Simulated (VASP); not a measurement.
# Cu (I4/mmm) in VASP: notebook, part 3 of 3

VASP 6.6.1. Earlier steps stand in the parts before.

## 5. Electric field gradients, PBEsol (equal xx and yy strain of -1 %)

The input, INCAR:

```
SYSTEM = Cu
PREC = Accurate
ENCUT = 520
EDIFF = 1E-8
ISMEAR = -1
SIGMA = 0.03
LREAL = .False.
LASPH = .True.
NELM = 120
ALGO = Normal
ISIF = 2
LWAVE = .False.
LCHARG = .False.
GGA = PS
LEFG = .True.
NBANDS = 12
GGA_COMPAT = .False.
```

The input, KPOINTS:

```
Automatic mesh
0
Gamma
  17 17 17
  0 0 0
```

The input, POSCAR:

```
Cu
1.0
    0.0000000000      1.7894250000      1.8075000000
    1.7894250000      0.0000000000      1.8075000000
    1.7894250000      1.7894250000      0.0000000000
Cu
1
Direct
    0.0000000000      0.0000000000      0.0000000000
```

Potentials or basis: VASP PAW PBE potentials, release 64 (Cu).

Command:

```console
> cat potpaw_PBE.64/Cu/POTCAR > POTCAR
> mpirun -np 1 vasp_std > vasp.out
```

OUTCAR:

```text
SYSTEM = Cu
   PREC = Accurate
   ENCUT = 520
   EDIFF = 1E-8
   ISMEAR = -1
   LREAL = .False.
   LASPH = .True.
   NELM = 120
   ISIF = 2
   GGA = PS

 ion  position               nearest neighbor table
   1  0.000  0.000  0.000-

  LATTYP: Found a body centered tetragonal cell.
 ALAT       =     2.5306291038
 C/A-ratio  =     1.4284985479

  Lattice vectors:

 A1 = (  -1.7894250000,   0.0000000000,   1.8075000000)
 A2 = (   1.7894250000,   0.0000000000,   1.8075000000)
 A3 = (   0.0000000000,   1.7894250000,  -1.8075000000)

Analysis of symmetry for initial positions (statically):
=====================================================================
 Subroutine PRICEL returns:
 Original cell was already a primitive cell.

 Routine SETGRP: Setting up the symmetry group for a
 body centered tetragonal supercell.

 Subroutine GETGRP returns: Found 16 space group operations
 (whereof 16 operations were pure point group operations)
 out of a pool of 16 trial point group operations.

The static configuration has the point symmetry D_4h.

Analysis of symmetry for dynamics (positions and initial velocities):
=====================================================================
 Subroutine PRICEL returns:
 Original cell was already a primitive cell.

 Routine SETGRP: Setting up the symmetry group for a
 body centered tetragonal supercell.

 Subroutine GETGRP returns: Found 16 space group operations
 (whereof 16 operations were pure point group operations)
 out of a pool of 16 trial point group operations.

The dynamic configuration has the point symmetry D_4h.

 Subroutine INISYM returns: Found 16 space group operations
[... 162 lines left out ...]
     12      35.6485      0.00000
[... 331 lines left out ...]
 k-point    24 :      -0.1176    0.0588    0.0000
  band No.  band energies     occupation
      1      -1.0915      2.00000
      2       4.3922      2.00000
      3       4.6639      2.00000
      4       4.7035      2.00000
      5       5.3207      2.00000
      6       5.4284      2.00000
      7      26.0482      0.00000
      8      28.5922      0.00000
      9      32.2565      0.00000
     10      33.6380      0.00000
     11      36.2258      0.00000
     12      36.6144      0.00000

 [... further k-points ...]

------------------------ aborting loop because EDIFF is reached ----------------------------------------

  FORCE on cell =-STRESS in cart. coord.  units (eV):
  Direction    XX          YY          ZZ          XY          YZ          ZX
  --------------------------------------------------------------------------------------
  -------------------------------------------------------------------------------------
  Total       -0.2112146     -0.2112146     -0.2612030      0.0000000      0.0000000     -0.0000000
  in kB      -29.2347345    -29.2347345    -36.1537615      0.0000000      0.0000000     -0.0000000
  external PRESSURE =     -31.5410768 kB  Pullay stress =       0.0000000 kB

 VOLUME and BASIS-vectors are now :
 -----------------------------------------------------------------------------
  energy-cutoff  :      520.00
  volume of cell :       11.58
      direct lattice vectors                 reciprocal lattice vectors
     0.000000000  1.789425000  1.807500000    -0.279419367  0.279419367  0.276625173
     1.789425000  0.000000000  1.807500000     0.279419367 -0.279419367  0.276625173
     1.789425000  1.789425000  0.000000000     0.279419367  0.279419367 -0.276625173

 POSITION                                       TOTAL-FORCE (eV/Angst)
 -----------------------------------------------------------------------------------
      0.00000      0.00000      0.00000         0.000000      0.000000      0.000000
 -----------------------------------------------------------------------------------
    total drift:                                0.000000     -0.000000      0.000000

  FREE ENERGIE OF THE ION-ELECTRON SYSTEM (eV)
  ---------------------------------------------------
  free  energy   TOTEN  =        -4.3059665967 eV

  energy  without entropy=       -4.3051654149  energy(sigma->0) =       -4.30556601

 Electric field gradients (V/A^2)
---------------------------------------------------------------------
 ion       V_xx      V_yy      V_zz      V_xy      V_xz      V_yz
---------------------------------------------------------------------
   1      -0.314    -0.314     0.627     0.003     0.002     0.002
---------------------------------------------------------------------

 Electric field gradients after diagonalization (V/A^2)
 (convention: |V_zz| > |V_xx| > |V_yy|)
----------------------------------------------------------------------
 ion       V_xx      V_yy      V_zz     asymmetry (V_yy - V_xx)/ V_zz
----------------------------------------------------------------------
   1      -0.317    -0.311     0.627       0.010
----------------------------------------------------------------------

           NMR quadrupolar parameters

 Cq : quadrupolar parameter    Cq=e*Q*V_zz/h
 eta: asymmetry parameters     (V_yy - V_xx)/ V_zz
 Q  : nuclear electric quadrupole moment in mb (millibarn)
----------------------------------------------------------------------
 ion       Cq(MHz)       eta       Q (mb)
----------------------------------------------------------------------
   1       0.002       0.010       1.000
----------------------------------------------------------------------
```

stdout:

```text
POSCAR found type information on POSCAR Cu
 POSCAR found :  1 types and       1 ions
 scaLAPACK will be used
 -----------------------------------------------------------------------------
|                                                                             |
|                                                                             |
|     You enforced a specific xc type in the INCAR file but a different       |
|     I HOPE YOU KNOW WHAT YOU ARE DOING!                                     |
|                                                                             |
 -----------------------------------------------------------------------------

 LDA part: xc-table for (Slater+PW92), standard interpolation
 POSCAR, INCAR and KPOINTS ok, starting setup
 FFT: planning ... GRIDC
 FFT: planning ... GRID_SOFT
 FFT: planning ... GRID
 WAVECAR not read
 entering main loop
ion   1
```

Run time: 61 s. Hardware: 1 thread of Intel Xeon (Emerald Rapids), shared host; peak memory 0.17 GiB.

What came out:

| Item | Value |
| --- | --- |
| Free energy | -4.3060 eV |
| Pressure | -3.2 GPa |
| Band gap on the k mesh | zero (an odd number of electrons rules out a gap without spin polarisation) |
| Largest electric field gradient by atom | Cu +0.6 V/Å² |

Stress tensor (GPa, compression positive):
```
-2.92  0.00  0.00
 0.00 -2.92  0.00
 0.00  0.00 -3.62
```

Electric field gradients, principal values (V/Å²):
| atom | least | middle | greatest (by size) |
| --- | --- | --- | --- |
| 1 Cu | -0.311 | -0.317 | 0.627 |

Caveat: the cell differs from its parent crystal (equal xx and yy strain of -1 %); the cell stands under tension; without QUAD_EFG the Cq values of the log hold for a quadrupole moment of 1 mb, not for the nuclei; the PAW data sets were made with another functional, which shifts forces and pressure a little.

## 6. Summary

```tsv
cell	gap on the mesh (eV)	pressure (GPa)
a = 2.569, b = 2.569, c = 2.556 Å, angles 60.2, 60.2, 59.7°, 1 atom	none	-7.3
a = 2.543, b = 2.543, c = 2.531 Å, angles 60.2, 60.2, 59.7°, 1 atom	none	-3.2
a = 2.582, b = 2.582, c = 2.607 Å, angles 59.7, 59.7, 60.7°, 1 atom	none	-10.8
```

Alike in all rows: task electric field gradients; level PBEsol; potentials or basis VASP PAW PBE potentials, release 64 (Cu); no spin polarisation; k mesh 17 × 17 × 17; cutoff (eV) 520; smearing fermi-dirac 0.03 eV.

Caveats: the cell stands under tension; the PAW data sets were made with another functional, which shifts forces and pressure a little.

Total energies depend on the potentials used, so only differences within one code and one set of settings carry meaning.
